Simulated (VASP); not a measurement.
# Co in VASP: further runs

Runs on Co. Level: PBE. Tasks: single point.

All numbers are computed with VASP 6.6.1; they aren't measurements. Logs are shortened: lines on timing, memory, paths and dates and some standing lists are left out, and cuts for length are marked.

## 1. The cell of the first run

The cell holds a slab with vacuum, 3 atoms: a = 2.493 Å, b = 2.493 Å, c = 20.037 Å, α = 90.00°, β = 90.00°, γ = 120.00°.

## 2. Single point, PBE, collinear spin, ferromagnetic start

INCAR reads:

```
SYSTEM = Co
ALGO = Normal
DIPOL = 0.5 0.5 0.500
EDIFF = 1E-6
ENCUT = 520
GGA = PE
IDIPOL = 3
ISIF = 2
ISMEAR = -1
ISPIN = 2
LASPH = .True.
LCHARG = .True.
LDIPOL = .True.
LELF = .True.
LMAXMIX = 4
LORBIT = 11
LREAL = .False.
LVACPOTAV = .True.
LVHAR = .True.
LWAVE = .False.
MAGMOM = 1.7 1.7 1.7
NBANDS = 24
NELM = 150
PREC = Accurate
SIGMA = 0.1
```

KPOINTS reads:

```
k-points
0
Gamma
  15 15 1
  0 0 0
```

POSCAR reads:

```
Co
1.0
    2.4930397743      0.0000000000      0.0000000000
   -1.2465198872      2.1590357772      0.0000000000
    0.0000000000      0.0000000000     20.0369000000
Co
3
Direct
    0.0000000000      0.0000000000      0.3992626231
    0.3333333340      0.6666666660      0.5000000000
    0.0000000000      0.0000000000      0.6007373769
```

Potentials or basis: VASP PAW PBE potentials, release 64 (Co).

Command:

```console
> cat potpaw_PBE.64/Co/POTCAR > POTCAR
> mpirun -np 1 vasp_std > vasp.out
```

OUTCAR:

```text
SYSTEM = Co
   EDIFF = 1E-6
   ENCUT = 520
   GGA = PE
   ISIF = 2
   ISMEAR = -1
   ISPIN = 2
   LASPH = .True.
   LORBIT = 11
   LREAL = .False.
   NELM = 150
   PREC = Accurate

 ion  position               nearest neighbor table
   1  0.000  0.000  0.399-   2 2.48   2 2.48   2 2.48
   2  0.333  0.667  0.500-   1 2.48   3 2.48   1 2.48   3 2.48   1 2.48   3 2.48
   3  0.000  0.000  0.601-   2 2.48   2 2.48   2 2.48

  LATTYP: Found a hexagonal cell.
 ALAT       =     2.4930397743
 C/A-ratio  =     8.0371361125

  Lattice vectors:

 A1 = (   2.4930397743,   0.0000000000,   0.0000000000)
 A2 = (  -1.2465198872,   2.1590357772,   0.0000000000)
 A3 = (   0.0000000000,   0.0000000000,  20.0369000000)

Analysis of symmetry for initial positions (statically):
=====================================================================
 Subroutine PRICEL returns:
 Original cell was already a primitive cell.

 Routine SETGRP: Setting up the symmetry group for a
 hexagonal supercell.

 Subroutine GETGRP returns: Found 12 space group operations
 (whereof 12 operations were pure point group operations)
 out of a pool of 24 trial point group operations.

The static configuration has the point symmetry D_3h.

Analysis of symmetry for dynamics (positions and initial velocities):
=====================================================================
 Subroutine PRICEL returns:
 Original cell was already a primitive cell.

 Routine SETGRP: Setting up the symmetry group for a
 hexagonal supercell.

 Subroutine GETGRP returns: Found 12 space group operations
 (whereof 12 operations were pure point group operations)
 out of a pool of 24 trial point group operations.

The dynamic configuration has the point symmetry D_3h.

Analysis of structural, dynamic, and magnetic symmetry:
=====================================================================
 Subroutine PRICEL returns:
 Original cell was already a primitive cell.

 Routine SETGRP: Setting up the symmetry group for a
 hexagonal supercell.

 Subroutine GETGRP returns: Found 12 space group operations
 (whereof 12 operations were pure point group operations)
 out of a pool of 24 trial point group operations.

[... 118 lines left out ...]
   EFERMI_NEDOS =   21; number of points for ismear=-14 and -15
   IALGO  =     38    algorithm
   IMIX   =      4    mixing-type and parameters
     AMIX     =   0.40;   BMIX     =  1.00
     AMIX_MAG =   1.60;   BMIX_MAG =  1.00
  volume/ion in A,a.u.               =      35.95       242.60
  Fermi-wavevector in a.u.,A,eV,Ry     =   1.031786  1.949793 14.484517  1.064582
  Thomas-Fermi vector in A             =   2.165951
   LORBIT       =     11    0 simple, 1 ext, 2 COOP (PROOUT), +10 PAW based schemes
   GGA     = PE    functional components
   LHFCALC =     F    Hartree Fock is set to
   AEXX    =    0.0000 exact exchange contribution
   IVDW    =     0    specifies the selected vdW correction
   LEPSILON=     F    determine dielectric tensor
   LRPA    =     F    only Hartree local field effects (RPA)
 spin polarized calculation
  energy-cutoff  :      520.00
  volume of cell :      107.85
 maximum number of plane-waves:      2943
 NGX is ok and might be reduce to    20

 number of electron      27.0000002 magnetization       5.0878530

 dipolmoment           0.000000      0.000000     -0.000000 electrons x Angstroem

 Free energy of the ion-electron system (eV)
  ---------------------------------------------------
  ext. energy  EPLUGINS =         0.00000000
  ---------------------------------------------------
  free energy    TOTEN  =       -19.70895851 eV

  energy without entropy =      -19.59841596  energy(sigma->0) =      -19.65368723

 E-fermi :  -0.2598     XC(G=0):  -5.0210

 val. band max:       -0.2672361250   @ k =   0.3333   0.1333   0.0000
 cond. band min:      -0.2423009450   @ k =   0.2667   0.0667   0.0000
 fundamental gap:      0.0249351800
 Fermi energy:        -0.2597971440

 spin component 1

 k-point     1 :       0.0000    0.0000    0.0000
  band No.  band energies     occupation
      1      -8.4462      1.00000
      2      -6.4986      1.00000
      3      -5.4430      1.00000
      4      -3.0977      1.00000
      5      -3.0630      1.00000
      6      -2.9292      1.00000
[... 637 lines left out ...]
     23       9.9396      0.00000
     24      11.4608      0.00000

 [... further k-points ...]

 spin component 2

 k-point     1 :       0.0000    0.0000    0.0000
  band No.  band energies     occupation
      1      -8.4376      1.00000
      2      -6.3769      1.00000
      3      -4.7111      1.00000
      4      -1.5411      1.00000
      5      -1.4581      0.99999
      6      -1.2505      0.99995
[... 637 lines left out ...]
     23      10.3902      0.00000
     24      11.6263      0.00000

 [... further k-points ...]
[... 5 lines left out ...]
  --------------------------------------------------------------------------------------
  -------------------------------------------------------------------------------------
  Total       -1.9507602     -1.9507602     -0.9873267      0.0000000      0.0000000     -0.0000000
  in kB      -28.9797672    -28.9797672    -14.6673572      0.0000000      0.0000000     -0.0000000
  external PRESSURE =     -24.2089638 kB  Pullay stress =       0.0000000 kB

 VOLUME and BASIS-vectors are now :
 -----------------------------------------------------------------------------
  energy-cutoff  :      520.00
  volume of cell :      107.85
      direct lattice vectors                 reciprocal lattice vectors
     2.493039774  0.000000000  0.000000000     0.401116745  0.231584861  0.000000000
    -1.246519887  2.159035777  0.000000000     0.000000000  0.463169722  0.000000000
     0.000000000  0.000000000 20.036900000     0.000000000  0.000000000  0.049907920

 POSITION                                       TOTAL-FORCE (eV/Angst)
 -----------------------------------------------------------------------------------
      0.00000      0.00000      7.99999         0.000000      0.000000      0.243107
      0.00000      1.43936     10.01845        -0.000000     -0.000000      0.000000
      0.00000      0.00000     12.03691        -0.000000      0.000000     -0.243107
 -----------------------------------------------------------------------------------
    total drift:                               -0.000000      0.000000     -0.000000

  FREE ENERGIE OF THE ION-ELECTRON SYSTEM (eV)
  ---------------------------------------------------
  free  energy   TOTEN  =       -19.7089585096 eV

  energy  without entropy=      -19.5984159578  energy(sigma->0) =      -19.65368723

 vacuum level on the upper side and lower side of the slab         4.715         4.715

 total charge

# of ion       s       p       d       tot
------------------------------------------
    1        0.478   0.399   7.229   8.106
    2        0.482   0.515   7.262   8.260
    3        0.478   0.399   7.229   8.106
--------------------------------------------------
tot          1.437   1.313  21.721  24.471

 magnetization (x)

# of ion       s       p       d       tot
------------------------------------------
    1       -0.010  -0.043   1.788   1.734
    2       -0.016  -0.054   1.761   1.691
    3       -0.010  -0.043   1.788   1.734
--------------------------------------------------
tot         -0.036  -0.141   5.336   5.159
```

OSZICAR:

```text
N       E                     dE             d eps       ncg     rms          rms(c)
DAV:   1     0.173927368436E+03    0.17393E+03   -0.11256E+04  2592   0.107E+03
DAV:   2    -0.142552504822E+02   -0.18818E+03   -0.17474E+03  2640   0.246E+02
DAV:   3    -0.225056310153E+02   -0.82504E+01   -0.80963E+01  3016   0.758E+01
[... 24 lines left out ...]
DAV:  28    -0.197089507733E+02   -0.11622E-04   -0.66026E-07  1976   0.245E-03    0.381E-04
DAV:  29    -0.197089554880E+02   -0.47146E-05   -0.79879E-08  1968   0.882E-04    0.254E-04
DAV:  30    -0.197089571059E+02   -0.16179E-05   -0.19932E-08  1904   0.469E-04    0.240E-04
DAV:  31    -0.197089581066E+02   -0.10008E-05   -0.23147E-08  1848   0.703E-04    0.513E-05
DAV:  32    -0.197089585096E+02   -0.40294E-06   -0.62171E-09  1864   0.238E-04
   1 F= -.19708959E+02 E0= -.19653687E+02  d E =-.110543E+00  mag=     5.0879
```

stdout:

```text
POSCAR found type information on POSCAR Co
 POSCAR found :  1 types and       3 ions
 scaLAPACK will be used
 LDA part: xc-table for (Slater+PW92), standard interpolation
 POSCAR, INCAR and KPOINTS ok, starting setup
 FFT: planning ... GRIDC
 FFT: planning ... GRID_SOFT
 FFT: planning ... GRID
 WAVECAR not read
 entering main loop
 -----------------------------------------------------------------------------
|                                                                             |
|           W    W    AA    RRRRR   N    N  II  N    N   GGGG   !!!           |
|           W    W   A  A   R    R  NN   N  II  NN   N  G    G  !!!           |
|           W    W  A    A  R    R  N N  N  II  N N  N  G       !!!           |
|           W WW W  AAAAAA  RRRRR   N  N N  II  N  N N  G  GGG   !            |
|           WW  WW  A    A  R   R   N   NN  II  N   NN  G    G                |
|           W    W  A    A  R    R  N    N  II  N    N   GGGG   !!!           |
|                                                                             |
|     Did not find any points to average over, which means that no vacuum     |
|     field-free region was found. Please increase the size of  your cell     |
|     in the dimension of the dipole correction to obtain accurate            |
|     workfunction values.                                                    |
|                                                                             |
 -----------------------------------------------------------------------------
```

Run time: 2.5 min. Hardware: 1 thread of Intel Xeon 6975P-C (Granite Rapids), shared host; peak memory 0.33 GiB.

Results:

```yaml
Free_energy: -19.7090 eV
Largest_force: 0.243 eV/Å
Net_moment: 5.09 μB per cell
Site_moments: Co +1.73, +1.69 (each value once) μB
Valence_electrons_inside_the_program's_atomic_spheres: Co 8.11, 8.26 (each value once)
```

Forces in eV/Å, atoms in the order of the input:
```
Co   0.000  0.000  0.243
Co   0.000  0.000  0.000
Co   0.000  0.000 -0.243
```

## 3. Single point, PBE, collinear spin, ferromagnetic start

INCAR reads:

```
ALGO = Normal
DIPOL = 0.5 0.5 0.500
EDIFF = 1E-7
ENCUT = 520
GGA = PE
IDIPOL = 3
ISIF = 2
ISMEAR = -1
ISPIN = 2
LASPH = True
LCHARG = True
LDIPOL = True
LELF = True
LMAXMIX = 4
LORBIT = 11
LREAL = False
LVACPOTAV = True
LVHAR = True
LWAVE = False
MAGMOM = 1.7 1.7 1.7
NBANDS = 24
NELM = 150
PREC = Accurate
SIGMA = 0.1
```

KPOINTS reads:

```
k-points
0
Gamma
  15 15 1
```

POSCAR reads:

```
Co
1.0
    2.4930397743      0.0000000000      0.0000000000
   -1.2465198872      2.1590357772      0.0000000000
    0.0000000000      0.0000000000     20.0369000000
Co
3
Direct
    0.0000000000      0.0000000000      0.4011060020
    0.3333333333      0.6666666667      0.4999999042
    0.0000000000      0.0000000000      0.5988940938
```

Potentials or basis: VASP PAW PBE potentials, release 64 (Co).

Command:

```console
> cat potpaw_PBE.64/Co/POTCAR > POTCAR
> mpirun -np 1 vasp_std > vasp.out
```

Run time: 2.6 min. Hardware: 1 thread of Intel Xeon 6975P-C (Granite Rapids), shared host; peak memory 0.33 GiB.

It converged, with:

```yaml
Free_energy: -19.7191 eV
Largest_force: 0.026 eV/Å
Net_moment: 5.07 μB per cell
Site_moments: Co +1.73, +1.68 (each value once) μB
Valence_electrons_inside_the_program's_atomic_spheres: Co 8.13, 8.30 (each value once)
```

Forces on the atoms (eV/Å):
```
Co   0.000  0.000  0.026
Co   0.000  0.000  0.000
Co   0.000  0.000 -0.026
```

Levels at points of the mesh, in eV from the Fermi level:
Spin up:
| k point | band 13 | band 14 | band 15 | band 16 | band 17 | band 18 | band 19 | band 20 |
| --- | --- | --- | --- | --- | --- | --- | --- | --- |
| (0.00, 0.00, 0.00) | -1.73 | -1.16 | -1.15 | -1.15 | -0.92 | -0.92 | 0.31 | 4.56 |
Spin down:
```tsv
k point	band 8	band 9	band 10	band 11	band 12	band 13	band 14	band 15
(0.00, 0.00, 0.00)	-0.86	-0.86	-0.61	-0.61	-0.50	0.19	0.19	0.34
```
